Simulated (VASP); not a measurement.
Input of a VASP 6.6.1 run:

The input INCAR:

```
  ALGO = Normal
  EDIFF = 1E-6
  ENCUT = 500
  GGA = PE
  GGA_COMPAT = False
  ISIF = 2
  ISMEAR = 0
  IVDW = 12
  LASPH = True
  LCHARG = False
  LREAL = False
  LWAVE = False
  NBANDS = 10
  NELM = 120
  PREC = Accurate
  SIGMA = 0.1
```

File KPOINTS:

```
k-points
0
Gamma
  14 14 14
```

The input POSCAR:

```
Na
1.0
   -2.0394962371      2.0394962371      2.0394962371
    2.0394962371     -2.0394962371      2.0394962371
    2.0394962371      2.0394962371     -2.0394962371
Na
1
Direct
    0.0000000000      0.0000000000      0.0000000000
```

Potentials or basis: VASP PAW PBE potentials, release 64 (Na_pv).

Launch:

```bash
$ cat potpaw_PBE.64/Na_pv/POTCAR > POTCAR
$ mpirun -np 1 vasp_std > vasp.out
```

Q: Estimate the dispersion energy per atom.

A: -0.168 eV.

Q: What does it give for the band gap on the k mesh?

A: Zero (an odd number of electrons rules out a gap without spin polarisation).

Q: Predict the pressure.

A: 0.0 GPa.

The PBE+D3(BJ) single point behind this needed 36 s on one MPI rank of Intel Xeon 8259CL. The host was shared with other jobs, which can slow a run.
